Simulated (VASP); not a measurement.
# Be (P6_3/mmc) in VASP: single point with PBE

Aim: the single point of Be with PBE.

Program: VASP 6.6.1. These are calculated values, not measurements. Logs are shortened: lines on timing, memory, paths and dates and some standing lists are left out, and cuts for length are marked.

## 1. The cell of the first run

The structure is hexagonal, space group P6_3/mmc (No. 194). Conventional cell: a = 2.285 Å, b = 2.285 Å, c = 3.584 Å, α = 90.00°, β = 90.00°, γ = 120.00°. Be (site symmetry -6m2) has 12 Be at 2.23 to 2.29 Å within 2.9 Å.

## 2. Single point, PBE

File INCAR:

```
SYSTEM = Be
PREC = Accurate ; ENCUT = 600
EDIFF = 1E-6 ; ISMEAR = 1
SIGMA = 0.025 ; LREAL = .False.
LASPH = .True. ; NELM = 120
ALGO = Normal ; ISIF = 2
LWAVE = .False. ; LCHARG = .True.
GGA = PE ; LELF = .True.
LVHAR = .True. ; NBANDS = 9
GGA_COMPAT = .False.
```

File KPOINTS:

```
regular mesh
0
Gamma
  11 11 7
  0 0 0
```

File POSCAR:

```
Be
1.0
    2.2853000000      0.0000000000      0.0000000000
   -1.1426500000      1.9791300000      0.0000000000
    0.0000000000      0.0000000000      3.5842000000
Be
2
Direct
    0.3333333333      0.6666666667      0.2500000000
    0.6666666667      0.3333333333      0.7500000000
```

Potentials or basis: VASP PAW PBE potentials, release 64 (Be).

Run with:

```bash
$ cat potpaw_PBE.64/Be/POTCAR > POTCAR
$ mpirun -np 1 vasp_std > vasp.out
```

OUTCAR:

```text
SYSTEM = Be
   PREC = Accurate
   ENCUT = 600
   EDIFF = 1E-6
   ISMEAR = 1
   LREAL = .False.
   LASPH = .True.
   NELM = 120
   ISIF = 2
   GGA = PE

 ion  position               nearest neighbor table
   1  0.333  0.667  0.250-   2 2.23   2 2.23   2 2.23   2 2.23   2 2.23   2 2.23
   2  0.667  0.333  0.750-   1 2.23   1 2.23   1 2.23   1 2.23   1 2.23   1 2.23

  LATTYP: Found a hexagonal cell.
 ALAT       =     2.2853000000
 C/A-ratio  =     1.5683717674

  Lattice vectors:

 A1 = (   2.2853000000,   0.0000000000,   0.0000000000)
 A2 = (  -1.1426500000,   1.9791300000,   0.0000000000)
 A3 = (   0.0000000000,   0.0000000000,   3.5842000000)

Analysis of symmetry for initial positions (statically):
=====================================================================
 Subroutine PRICEL returns:
 Original cell was already a primitive cell.

 Routine SETGRP: Setting up the symmetry group for a
 hexagonal supercell.

 Subroutine GETGRP returns: Found 24 space group operations
 (whereof 12 operations were pure point group operations)
 out of a pool of 24 trial point group operations.

The static configuration has the point symmetry D_3d.
 The point group associated with its full space group is D_6h.

Analysis of symmetry for dynamics (positions and initial velocities):
=====================================================================
 Subroutine PRICEL returns:
 Original cell was already a primitive cell.

 Routine SETGRP: Setting up the symmetry group for a
 hexagonal supercell.

 Subroutine GETGRP returns: Found 24 space group operations
 (whereof 12 operations were pure point group operations)
 out of a pool of 24 trial point group operations.

The dynamic configuration has the point symmetry D_3d.
 The point group associated with its full space group is D_6h.

 Subroutine INISYM returns: Found 24 space group operations
 (whereof 12 operations are pure point group operations),
 and found     1 'primitive' translations

----------------------------------------------------------------------------------------

                                     Primitive cell

  volume of cell :      16.2110

  direct lattice vectors                    reciprocal lattice vectors
     2.285300000  0.000000000  0.000000000     0.437579311  0.252636259  0.000000000
    -1.142650000  1.979130000  0.000000000     0.000000000  0.505272519  0.000000000
     0.000000000  0.000000000  3.584200000     0.000000000  0.000000000  0.279002288

  length of vectors
     2.285300000  2.285301857  3.584200000     0.505272929  0.505272519  0.279002288

  position of ions in fractional coordinates (direct lattice)
     0.333333333  0.666666667  0.250000000
     0.666666667  0.333333333  0.750000000

  ion indices of the primitive-cell ions
   primitive index   ion index
                 1           1
                 2           2

----------------------------------------------------------------------------------------

 KPOINTS: regular mesh

Automatic generation of k-mesh.
 Grid dimensions read from file:
 generate k-points for:   11   11    7

 Generating k-lattice:

  Cartesian coordinates                     Fractional coordinates (reciprocal lattice)
     0.039779937  0.022966933  0.000000000     0.090909091  0.000000000  0.000000000
     0.000000000  0.045933865  0.000000000     0.000000000  0.090909091  0.000000000
     0.000000000  0.000000000  0.039857470     0.000000000  0.000000000  0.142857143

  Length of vectors
     0.045933903  0.045933865  0.039857470

  Shift w.r.t. Gamma in fractional coordinates (k-lattice)
     0.000000000  0.000000000  0.000000000

 Subroutine IBZKPT returns following result:
 ===========================================

 Found     64 irreducible k-points:

 Following reciprocal coordinates:
            Coordinates               Weight
  0.000000  0.000000  0.000000      1.000000
  0.090909  0.000000  0.000000      6.000000
  0.181818 -0.000000  0.000000      6.000000
  0.272727 -0.000000  0.000000      6.000000
  0.363636 -0.000000  0.000000      6.000000
  0.454545  0.000000  0.000000      6.000000
[... 16 lines left out ...]
  0.090909  0.090909  0.142857     12.000000
  0.181818  0.090909  0.142857     24.000000
 [... further k-points ...]
   k-points           NKPTS =     64   k-points in BZ     NKDIM =     64   number of bands    NBANDS=      9
   number of dos      NEDOS =    301   number of ions     NIONS =      2
   total plane-waves  NPLWV =   9720
   dimension x,y,z NGX =    18 NGY =   18 NGZ =   30
   dimension x,y,z NGXF=    36 NGYF=   36 NGZF=   60
   ions per type =               2
   NGX,Y,Z   is equivalent  to a cutoff of  13.09, 13.09, 13.91 a.u.
   NGXF,Y,Z  is equivalent  to a cutoff of  26.19, 26.19, 27.83 a.u.
 SYSTEM =  Be
   PREC   = accura    normal or accurate (medium, high low for compatibility)
   ISTART =      0    job   : 0-new  1-cont  2-samecut
   ICHARG =      2    charge: 1-file 2-atom 10-const
   ISPIN  =      1    spin polarized calculation?
   LNONCOLLINEAR =      F non collinear calculations
   LSORBIT =      F    spin-orbit coupling
   LASPH  =      T    aspherical Exc in radial PAW
   ENCUT  =  600.0 eV  44.10 Ry    6.64 a.u.   4.56  4.56  7.16*2*pi/ulx,y,z
   NELM   =    120;   NELMIN=  2; NELMDL= -5     # of ELM steps
   EDIFF  = 0.1E-05   stopping-criterion for ELM
   LREAL  =      F    real-space projection
   EDIFFG = 0.1E-04   stopping-criterion for IOM
   NSW    =      0    number of steps for IOM
   IBRION =     -1    ionic relax: 0-MD 1-quasi-New 2-CG
   NFREE  =      0    steps in history (QN), initial steepest desc. (CG)
   ISIF   =      2    stress and relaxation
   ISYM   =      2    0-nonsym 1-usesym 2-fastsym
   POTIM  = 0.5000    time-step for ionic-motion
   TEBEG  =    0.0;   TEEND  =   0.0 temperature during run
   PSTRESS=    0.0 pullay stress
   NELECT =       4.0000    total number of electrons
   NUPDOWN=      -1.0000    fix difference up-down
   EMIN   =  10.00;   EMAX   =-10.00  energy-range for DOS
   EFERMI =   0.00;   METHOD = LEGACY
   ISMEAR =     1;   SIGMA  =   0.03  broadening in eV -4-tet -1-fermi 0-gaus
   EFERMI_NEDOS =   21; number of points for ismear=-14 and -15
   IALGO  =     38    algorithm
   IMIX   =      4    mixing-type and parameters
     AMIX     =   0.40;   BMIX     =  1.00
     AMIX_MAG =   1.60;   BMIX_MAG =  1.00
  volume/ion in A,a.u.               =       8.11        54.70
  Fermi-wavevector in a.u.,A,eV,Ry     =   1.026813  1.940396 14.345248  1.054346
  Thomas-Fermi vector in A             =   2.160726
   LORBIT       =      0    0 simple, 1 ext, 2 COOP (PROOUT), +10 PAW based schemes
   GGA     = PE    functional components
   LHFCALC =     F    Hartree Fock is set to
   AEXX    =    0.0000 exact exchange contribution
   IVDW    =     0    specifies the selected vdW correction
   LEPSILON=     F    determine dielectric tensor
   LRPA    =     F    only Hartree local field effects (RPA)
 non-spin polarized calculation
 Methfessel and Paxton  Order N= 1 SIGMA  =   0.03
  energy-cutoff  :      600.00
  volume of cell :       16.21
 maximum number of plane-waves:       556
   NGX =  9   NGY =  9   NGZ = 15

 number of electron       4.0000000 magnetization

 Free energy of the ion-electron system (eV)
  ---------------------------------------------------
  ext. energy  EPLUGINS =         0.00000000
  ---------------------------------------------------
  free energy    TOTEN  =        -7.51571516 eV

  energy without entropy =       -7.51558632  energy(sigma->0) =       -7.51567222

 E-fermi :   7.1591     XC(G=0): -10.5238

 val. band max:        7.0509268170   @ k =   0.3636   0.2727   0.2857
 cond. band min:       7.1626515800   @ k =   0.3636   0.2727   0.1429
 fundamental gap:      0.1117247630
 Fermi energy:         7.1591457321

 k-point     1 :       0.0000    0.0000    0.0000
  band No.  band energies     occupation
      1      -4.3916      2.00000
      2       2.5070      2.00000
      3       7.9187      0.00000
      4      22.4293      0.00000
      5      22.4293      0.00000
      6      25.2480      0.00000
      7      25.2480      0.00000
      8      27.4096      0.00000
      9      33.4664      0.00000

 k-point     2 :       0.0909    0.0000    0.0000
  band No.  band energies     occupation
      1      -4.1566      2.00000
      2       2.8121      2.00000
      3       7.9905      0.00000
      4      20.6620      0.00000
      5      21.2162      0.00000
      6      25.2334      0.00000
      7      25.7659      0.00000
      8      26.9251      0.00000
      9      30.6991      0.00000

 k-point     3 :       0.1818   -0.0000    0.0000
  band No.  band energies     occupation
      1      -3.4511      2.00000
      2       3.7246      2.00000
      3       8.1490      0.00000
      4      17.1801      0.00000
      5      19.3389      0.00000
      6      24.7230      0.00000
      7      24.9980      0.00000
      8      25.5993      0.00000
      9      27.3478      0.00000

 k-point     4 :       0.2727   -0.0000    0.0000
  band No.  band energies     occupation
      1      -2.2760      2.00000
      2       5.2338      2.00000
      3       8.0358      0.00000
      4      14.0515      0.00000
      5      17.7459      0.00000
      6      21.4702      0.00000
      7      22.2581      0.00000
      8      24.7600      0.00000
      9      26.1206      0.00000
[... 205 lines left out ...]
 k-point    22 :       0.4545    0.0000    0.1429
  band No.  band energies     occupation
      1       1.4455      2.00000
      2       4.2933      2.00000
      3       9.1884      0.00000
      4      11.9092      0.00000
      5      15.6834      0.00000
      6      16.2846      0.00000
      7      18.2867      0.00000
      8      22.7218      0.00000
      9      25.8650      0.00000

 k-point    23 :       0.0909    0.0909    0.1429
  band No.  band energies     occupation
      1      -3.5093      2.00000
      2       2.3922      2.00000
      3       9.5384      0.00000
      4      18.7794      0.00000
      5      19.2944      0.00000
      6      24.5006      0.00000
      7      24.9274      0.00000
      8      25.2901      0.00000
      9      29.7912      0.00000

 k-point    24 :       0.1818    0.0909    0.1429
  band No.  band energies     occupation
      1      -2.5673      2.00000
      2       3.4473      2.00000
      3       9.7782      0.00000
      4      15.4154      0.00000
      5      17.4496      0.00000
      6      21.8795      0.00000
      7      23.5920      0.00000
      8      24.5110      0.00000
      9      28.4695      0.00000

 [... further k-points ...]

------------------------ aborting loop because EDIFF is reached ----------------------------------------

  FORCE on cell =-STRESS in cart. coord.  units (eV):
  Direction    XX          YY          ZZ          XY          YZ          ZX
  --------------------------------------------------------------------------------------
  -------------------------------------------------------------------------------------
  Total       -0.3290345     -0.3290352     -0.1820681      0.0000000      0.0000000      0.0000000
  in kB      -32.5193811    -32.5194516    -17.9942850      0.0000000      0.0000000      0.0000000
  external PRESSURE =     -27.6777059 kB  Pullay stress =       0.0000000 kB

 VOLUME and BASIS-vectors are now :
 -----------------------------------------------------------------------------
  energy-cutoff  :      600.00
  volume of cell :       16.21
      direct lattice vectors                 reciprocal lattice vectors
     2.285300000  0.000000000  0.000000000     0.437579311  0.252636259  0.000000000
    -1.142650000  1.979130000  0.000000000     0.000000000  0.505272519  0.000000000
     0.000000000  0.000000000  3.584200000     0.000000000  0.000000000  0.279002288

 POSITION                                       TOTAL-FORCE (eV/Angst)
 -----------------------------------------------------------------------------------
     -0.00000      1.31942      0.89605        -0.000000     -0.000000      0.000000
      1.14265      0.65971      2.68815         0.000000      0.000000      0.000000
 -----------------------------------------------------------------------------------
    total drift:                                0.000000     -0.000000      0.000000

  FREE ENERGIE OF THE ION-ELECTRON SYSTEM (eV)
  ---------------------------------------------------
  free  energy   TOTEN  =        -7.5157151622 eV

  energy  without entropy=       -7.5155863232  energy(sigma->0) =       -7.51567222
```

It took 8.9 s on 1 thread of Intel Xeon (Emerald Rapids), shared host; peak memory 0.13 GiB.

What came out:

```
Free energy            : -7.5157 eV
Pressure               : -2.8 GPa
Band gap on the k mesh : zero (bands 2 and 3 overlap by 0.39 eV)
```

Levels at points of the mesh, in eV from the Fermi level:
```csv
k point,band 1,band 2,band 3,band 4,band 5,band 6,band 7
"(0.00, 0.00, 0.00)",-11.55,-4.65,0.76,15.27,15.27,18.09,18.09
```

The gap in the log of VASP goes by the Fermi energy; the results here count the filled bands.